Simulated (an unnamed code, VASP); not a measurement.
One calculation of SnSe, two programs

File INCAR:

```
PREC     = Accurate       # precision mode
ENCUT    = 600            # plane-wave cutoff, eV
EDIFF    = 1E-6           # SCF threshold, eV
ISMEAR   = -1             # smearing method
SIGMA    = 0.1            # smearing width, eV
LREAL    = F              # projectors in reciprocal space
LASPH    = T              # aspherical terms in the spheres
NELM     = 100            # most SCF steps
ALGO     = Normal         # electronic algorithm
ISIF     = 3              # what is computed and relaxed
LWAVE    = F              # write WAVECAR
LCHARG   = F              # write CHGCAR
GGA      = PE             # functional
IBRION   = 2              # ionic algorithm
NSW      = 60             # ionic steps
EDIFFG   = -0.005         # ionic threshold
```

File KPOINTS:

```
Automatic mesh
0
Gamma
  13 13 13
```

The input POSCAR:

```
SnSe
1.0
    0.0000000000      2.6454205252      2.6454205252
    2.6454205252      0.0000000000      2.6454205252
    2.6454205252      2.6454205252      0.0000000000
Sn Se
1 1
Direct
    0.0000000000      0.0000000000      0.0000000000
    0.5000000000      0.5000000000      0.5000000000
```

Input for the unnamed code:

```yaml
crystal:
  lattice:
    - [0.0, 2.6454205252, 2.6454205252]
    - [2.6454205252, 0.0, 2.6454205252]
    - [2.6454205252, 2.6454205252, 0.0]
  atoms:
    - { symbol: Sn, position: [0.0, 0.0, 0.0] }
    - { symbol: Se, position: [0.5, 0.5, 0.5] }
kpoints:
  mp_grid: { grid: [13, 13, 13] }
scf:
  occupations: { method: fermi_dirac, width: 0.1 }
hamiltonian:
  xc: pbe
  pseudopotentials: { kind: paw }
output:
  forces: true
  stress: true
  write_density: true
  write_potential: true
  elf: true
  volumetric_format: npy
relax:
  f_tol: 0.005
  max_steps: 40
  cell: {}
```

Alike in both runs: task relaxation of cell and atoms; functional PBE; k mesh 13 × 13 × 13; occupations fermi-dirac, width 0.1 eV; no spin polarisation.

|  | VASP | unnamed code |
| --- | --- | --- |
| version | VASP 6.6.1 | unnamed code |
| potentials or method | VASP PAW PBE potentials, release 64 (Sn_d, Se) | PAW with the unnamed code's default frozen-core files, scalar-relativistic |
| plane-wave cutoff (eV) | 600 | 420 |
| valence electrons in the cell | 20 | 30 |

VASP gave:

```
relaxed volume (Å³/atom)                                        : 27.85
relaxed length of the cell vector where the two differ most in proportion (Å) : 4.287
```

Task: Estimate the unnamed code's values.

Result: Relaxed volume (Å³/atom): 27.84; relaxed length of the cell vector where the two differ most in proportion (Å): 4.286.

VASP's potentials hold 20 valence electrons a cell and the unnamed code's 30, so a difference there can come from the potentials and not from the codes.

Noted on VASP's run: the volume moved by over 15 %.

Run times:

|  | unnamed code | VASP |
| --- | --- | --- |
| wall time | 27 s | not given |
| run on | 1 thread | 1 core |
| processor | Intel Xeon Platinum 8488C (Sapphire Rapids) | Intel Xeon 8259CL |
| launch command | `dft run input.yaml --threads 1 --pin off --max-ram 3584MiB --backend cpu --events-out ev --progress --plain --runs-dir out` | `mpirun -np 1 vasp_std > vasp.out` |

Each run was timed once on a shared host, so it is rough. The unnamed code's time covers its whole relaxation, of 9 steps. The unnamed code was a development build. These times show the scale of the cost.
